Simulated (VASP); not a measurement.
Wanted: the native input for a VASP 6.6.1 run.

```yaml
Task: relaxation of cell and atoms
Functional: PBEsol
Potentials_or_basis: VASP PAW PBE potentials, release 64 (Mg, F, Br)
Cutoff: 700 eV
k_mesh: 12 × 12 × 1
Occupations: fermi-dirac, width 0.02 eV
Spin: no spin polarisation
Dipole_correction: yes
Further_INCAR_settings: ALGO = Normal; EDIFF = 1e-07; NELMDL = -8; IBRION = 2; EDIFFG = -0.005; NSW = 80; ISIF = 3
```

The structure of MgBrF lies in POSCAR:

```
MgBrF
1.0
    3.5130062217      0.0000000000      0.0000000000
   -1.7565031108      3.0423526316      0.0000000000
    0.0000000000      0.0000000000     28.9875577360
Mg F Br
1 1 1
Direct
    0.0000000000      0.0000000000      0.3197496057
    0.3333333333      0.6666666667      0.3484434112
    0.6666666667      0.3333333333      0.2632410917
```

One way to write it, as run:

INCAR

```
SYSTEM = MgBrF
PREC = Accurate
ENCUT = 700
EDIFF = 1E-7
ISMEAR = -1
SIGMA = 0.02
LREAL = .False.
LASPH = .True.
NELM = 120
ALGO = Normal
ISIF = 3
LWAVE = .False.
LCHARG = .False.
LDIPOL = .True.
IDIPOL = 3
DIPOL = 0.5 0.5 0.310
GGA = PS
IBRION = 2
NSW = 80
EDIFFG = -0.005
GGA_COMPAT = .False.
NELMIN = 4
NELMDL = -8
LATTICE_CONSTRAINTS = .TRUE. .TRUE. .FALSE.
```

KPOINTS

```
regular mesh
0
Gamma
  12 12 1
  0 0 0
```

Potentials or basis: VASP PAW PBE potentials, release 64 (Mg, F, Br).

The run is started by

```sh
$ cat potpaw_PBE.64/Mg/POTCAR potpaw_PBE.64/F/POTCAR potpaw_PBE.64/Br/POTCAR > POTCAR
$ mpirun -np 1 vasp_std > vasp.out
```

Results of the run:

| Quantity | Value |
| --- | --- |
| Relaxed cell | a = 3.458 Å, b = 3.458 Å, c = 28.988 Å, α = 90.00°, β = 90.00°, γ = 120.00° |
| Space group after relaxing (to 0.1 Å) | P3m1 (No. 156) |
| Energy gained by relaxing | 5.0 meV/atom |
| Ionic steps | 8 |
| Band gap on the k mesh | 2.78 eV |

Caveat: the relaxation moved the vacuum too, so the length across it says nothing of the material.

Wall time 6.5 min on 1 thread of Intel(R) Xeon(R) 6975P-C (Granite Rapids) (shared host), peak memory 0.65 GiB.
